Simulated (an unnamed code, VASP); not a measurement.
# CaB2H8 in VASP and in the unnamed code

The input POSCAR:

```
CaB2H8
1.0
    6.9926270000      0.0000000000      0.0000000000
    0.0000000000      6.9926270000      0.0000000000
    0.0000000000      0.0000000000      4.3504970000
Ca B H
2 4 16
Direct
    0.5000000000      0.0000000000      0.2471090000
    0.0000000000      0.5000000000      0.7528910000
    0.2000640000      0.3148750000      0.2528130000
    0.7999360000      0.6851250000      0.2528130000
    0.3148750000      0.7999360000      0.7471870000
    0.6851250000      0.2000640000      0.7471870000
    0.3744590000      0.3024170000      0.2400330000
    0.6255410000      0.6975830000      0.2400330000
    0.3024170000      0.6255410000      0.7599670000
    0.6975830000      0.3744590000      0.7599670000
    0.1380090000      0.2383010000      0.4851010000
    0.8619910000      0.7616990000      0.4851010000
    0.2383010000      0.8619910000      0.5148990000
    0.7616990000      0.1380090000      0.5148990000
    0.1708250000      0.4883990000      0.2545630000
    0.8291750000      0.5116010000      0.2545630000
    0.4883990000      0.8291750000      0.7454370000
    0.5116010000      0.1708250000      0.7454370000
    0.1250610000      0.2376350000      0.0310610000
    0.8749390000      0.7623650000      0.0310610000
    0.2376350000      0.8749390000      0.9689390000
    0.7623650000      0.1250610000      0.9689390000
```

The input INCAR.step1:

```
SYSTEM = CaB2H8
ALGO = Normal
EDIFF = 1E-4
ENCUT = 520
GGA = PE
ISMEAR = -1
LASPH = .True.
LCHARG = .False.
LREAL = Auto
LWAVE = .True.
NBANDS = 41
NELM = 100
PREC = Accurate
SIGMA = 0.02
```

The input INCAR.step2:

```
SYSTEM = CaB2H8
ALGO = Normal
EDIFF = 1E-8
ENCUT = 520
ISIF = 2
ISMEAR = -1
ISTART = 1
LASPH = .True.
LCHARG = .False.
LEFG = .True.
LMIXTAU = .True.
LREAL = Auto
LWAVE = .False.
METAGGA = R2SCAN
NBANDS = 41
NELM = 100
PREC = Accurate
SIGMA = 0.02
```

The input KPOINTS:

```
k-points
0
Gamma
  4 4 7
  0 0 0
```

Input for the unnamed code:

```yaml
crystal:
  lattice:
    - [6.992627, 0.0, 0.0]
    - [0.0, 6.992627, 0.0]
    - [0.0, 0.0, 4.350497]
  atoms:
    - { symbol: Ca, position: [0.5, 0.0, 0.247109] }
    - { symbol: Ca, position: [0.0, 0.5, 0.752891] }
    - { symbol: B, position: [0.200064, 0.314875, 0.252813] }
    - { symbol: B, position: [0.799936, 0.685125, 0.252813] }
    - { symbol: B, position: [0.314875, 0.799936, 0.747187] }
    - { symbol: B, position: [0.685125, 0.200064, 0.747187] }
    - { symbol: H, position: [0.374459, 0.302417, 0.240033] }
    - { symbol: H, position: [0.625541, 0.697583, 0.240033] }
    - { symbol: H, position: [0.302417, 0.625541, 0.759967] }
    - { symbol: H, position: [0.697583, 0.374459, 0.759967] }
    - { symbol: H, position: [0.138009, 0.238301, 0.485101] }
    - { symbol: H, position: [0.861991, 0.761699, 0.485101] }
    - { symbol: H, position: [0.238301, 0.861991, 0.514899] }
    - { symbol: H, position: [0.761699, 0.138009, 0.514899] }
    - { symbol: H, position: [0.170825, 0.488399, 0.254563] }
    - { symbol: H, position: [0.829175, 0.511601, 0.254563] }
    - { symbol: H, position: [0.488399, 0.829175, 0.745437] }
    - { symbol: H, position: [0.511601, 0.170825, 0.745437] }
    - { symbol: H, position: [0.125061, 0.237635, 0.031061] }
    - { symbol: H, position: [0.874939, 0.762365, 0.031061] }
    - { symbol: H, position: [0.237635, 0.874939, 0.968939] }
    - { symbol: H, position: [0.762365, 0.125061, 0.968939] }
kpoints:
  mp_grid: { grid: [4, 4, 7] }
scf:
  occupations: { method: fermi_dirac, width: 0.02 }
hamiltonian:
  xc: r2scan
  pseudopotentials: { kind: paw }
output:
  forces: true
  stress: true
  populations: true
  efg:
    quadrupole_moments_barn: { Ca: -0.0408, B: 0.04059, H: 0.00285783 }
    contact_densities: true
```

Alike in both runs: task electric field gradients; functional r2SCAN; k mesh 4 × 4 × 7; occupations fermi-dirac, width 0.02 eV; no spin polarisation.

```csv
,VASP,unnamed code
version,VASP 6.6.1,unnamed code
potentials or method,"VASP PAW PBE potentials, release 64 (Ca_sv, B, H)","plane-wave PAW, scalar-relativistic"
plane-wave cutoff (eV),520,500
valence electrons in the cell,48,48
```

The unnamed code gave:

| Quantity | Value |
| --- | --- |
| gap on the k mesh at the Fermi level (eV) | 5.63 |
| pressure (GPa) | -1.3 |
| traceless stress, the component that is largest in VASP (GPa) | 0.34 |
| rms of the force components (eV/Å) | 0.065 |
| size of Vzz on the site where it differs most (V/Å²) | 2.0 |

Problem. Estimate VASP's values.

Solution. gap on the k mesh at the Fermi level (eV): 5.63; pressure (GPa): -1.2; traceless stress, the component that is largest in VASP (GPa): 0.36; rms of the force components (eV/Å): 0.057; size of Vzz on the site where it differs most (V/Å²): 2.3.

VASP's potentials were made for PBE, not for r2SCAN. Atom by atom the forces differ by 0.009 eV/Å (rms over components).

Time and hardware:

- unnamed code: 52 s of wall time on 1 thread of an Arm Neoverse V2, started by `dft run input.yaml --threads 1 --pin off --max-ram 2560MiB --backend cpu --events-out ev --progress --plain --runs-dir out`.

Each run was timed once on a host shared with other jobs, which can slow it. A run may also have computed things that aren't shown. The unnamed code was a development build. These times show the scale of the cost.
